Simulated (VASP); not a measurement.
Wanted: the native input for a VASP 6.6.1 run.

```
Task                   : relaxation of cell and atoms
Functional             : r2SCAN
Potentials or basis    : VASP PAW PBE potentials, release 64 (Sr_sv, Cl)
Cutoff                 : 550 eV
k mesh                 : 6 × 6 × 1
Occupations            : fermi-dirac, width 0.02 eV
Spin                   : no spin polarisation
Dipole correction      : yes
Further INCAR settings : ALGO = Normal; EDIFF = 1e-07; IBRION = 2; EDIFFG = -0.005; NSW = 80; ISIF = 3
```

The system is SrCl2, a slab with vacuum.

```xyz
3
Lattice="4.4503 0.0000 0.0000 -2.2252 3.8541 0.0000 0.0000 0.0000 30.6434" Properties=species:S:1:pos:R:3 pbc="T T T"
Sr    0.0000    0.0000    9.0000
Cl    0.0000    2.5694   10.3986
Cl    2.2252    1.2847    7.6014
```

The input as run:

POSCAR

```
SrCl2
1.0
    4.4503496037      0.0000000000      0.0000000000
   -2.2251748019      3.8541158126      0.0000000000
    0.0000000000      0.0000000000     30.6433977160
Sr Cl
1 2
Direct
    0.0000000000      0.0000000000      0.2937011125
    0.3333333333      0.6666666667      0.3393436114
    0.6666666667      0.3333333333      0.2480586136
```

INCAR.step1

```
  PREC = Accurate
  ENCUT = 550
  ISMEAR = -1
  SIGMA = 0.02
  LREAL = F
  LASPH = T
  NELM = 120
  LDIPOL = T
  IDIPOL = 3
  DIPOL = 0.5 0.5 0.294
  GGA = PE
  ALGO = Normal
  EDIFF = 1E-5
  LWAVE = T
  LCHARG = F
  GGA_COMPAT = F
  IBRION = 2
  ISIF = 3
  EDIFFG = -0.005
  NELMIN = 4
  NSW = 100
  NELMDL = -8
  LATTICE_CONSTRAINTS = .TRUE. .TRUE. .FALSE.
```

INCAR.step2

```
  PREC = Accurate
  ENCUT = 550
  EDIFF = 1E-7
  ISMEAR = -1
  SIGMA = 0.02
  LREAL = F
  LASPH = T
  NELM = 120
  ALGO = Normal
  ISIF = 3
  LWAVE = F
  LCHARG = F
  LDIPOL = T
  IDIPOL = 3
  DIPOL = 0.5 0.5 0.294
  METAGGA = R2SCAN
  LMIXTAU = T
  IBRION = 2
  NSW = 80
  EDIFFG = -0.005
  ISTART = 1
  GGA_COMPAT = F
  NELMIN = 4
  LATTICE_CONSTRAINTS = .TRUE. .TRUE. .FALSE.
```

KPOINTS

```
regular mesh
0
Gamma
  6 6 1
```

Potentials or basis: VASP PAW PBE potentials, release 64 (Sr_sv, Cl).

Command:

```bash
$ cat potpaw_PBE.64/Sr_sv/POTCAR potpaw_PBE.64/Cl/POTCAR > POTCAR
$ cp INCAR.step1 INCAR
$ mpirun -np 1 vasp_std > vasp.out
$ cp INCAR.step2 INCAR
$ mpirun -np 1 vasp_std > vasp.out
```

It gave:

| Property | Result |
| --- | --- |
| Relaxed cell | a = 4.430 Å, b = 4.430 Å, c = 30.643 Å, α = 90.00°, β = 90.00°, γ = 120.00° |
| Space group after relaxing (to 0.1 Å) | P-3m1 (No. 164) |
| Energy gained by relaxing | 0.4 meV/atom |
| Ionic steps | 3 |
| Largest force after relaxing | 0.004 eV/Å |
| Band gap on the k mesh | 6.62 eV (least direct gap 6.70 eV) |

Caveat: the relaxation moved the vacuum too, so the length across it says nothing of the material; the PAW data sets were made with another functional, which shifts forces and pressure a little.

It took 30 min on 1 thread of AMD EPYC 9R45 96-Core Processor (Zen 5) (shared host), peak memory 0.84 GiB.
